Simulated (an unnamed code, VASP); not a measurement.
**One calculation of Ti3W2, two programs**

```
Ti W
1.0
     0.00000    2.30250   11.17914
     1.60384    0.00000   11.17914
     1.60384    2.30250    0.00000
Ti W
3 2
Direct
  0.50000 0.50000 0.50000
  0.69489 0.69489 0.30511
  0.30511 0.30511 0.69489
  0.90153 0.90153 0.09847
  0.09847 0.09847 0.90153
```

Alike in both runs: task single point; functional PBE; k mesh 6 × 6 × 6; occupations gaussian, width 0.1 eV; collinear spin.

|  | VASP | unnamed code |
| --- | --- | --- |
| version | VASP 6.6.1 | unnamed code |
| potentials or method | VASP PAW PBE potentials, release 64 (Ti_sv, W_sv) | scalar-relativistic, plane waves, PAW |
| plane-wave cutoff (eV) | 520 | 420 |
| valence electrons in the cell | 64 | 64 |

The unnamed code gave:

```
gap on the k mesh at the Fermi level (eV)                     : none
pressure (GPa)                                                : 0.1
traceless stress, the component that is largest in VASP (GPa) : -0.16
rms of the force components (eV/Å)                            : 0.002
net moment per atom (μB)                                      : 0.12
size of the moment on the site where the two differ most (μB) : 0.13
```

Task: Estimate VASP's values.

Result: gap on the k mesh at the Fermi level (eV): none; pressure (GPa): 0.1; traceless stress, the component that is largest in VASP (GPa): -0.23; rms of the force components (eV/Å): 0.004; net moment per atom (μB): 0.12; size of the moment on the site where the two differ most (μB): 0.13.

Site moments also hang on the region over which each program counts them. Atom by atom the forces differ by 0.006 eV/Å (rms over components). A gap of «none» marks a metal or a gap that the smearing closes. The functional is the same, so the differences come from potentials, cutoffs and numerics.

The k mesh is coarse, so the values compare programs but aren't converged. Neither program's run includes spin-orbit coupling.

How long it took:

|  | VASP | unnamed code |
| --- | --- | --- |
| wall time | not given | 18 s |
| run on | 1 core | 4 threads |
| processor | Intel Xeon 6975P-C (Granite Rapids) | Intel Xeon at 2.7 GHz |
| launch command | `mpirun -np 1 vasp_std > vasp.out` | `dft run input.yaml --threads 4 --pin off --max-ram 8192MiB --backend cpu --events-out ev --progress --plain --runs-dir out` |

Each run was timed once on a shared host, so it is rough. A run may also have computed things that aren't shown. The unnamed code was a development build.
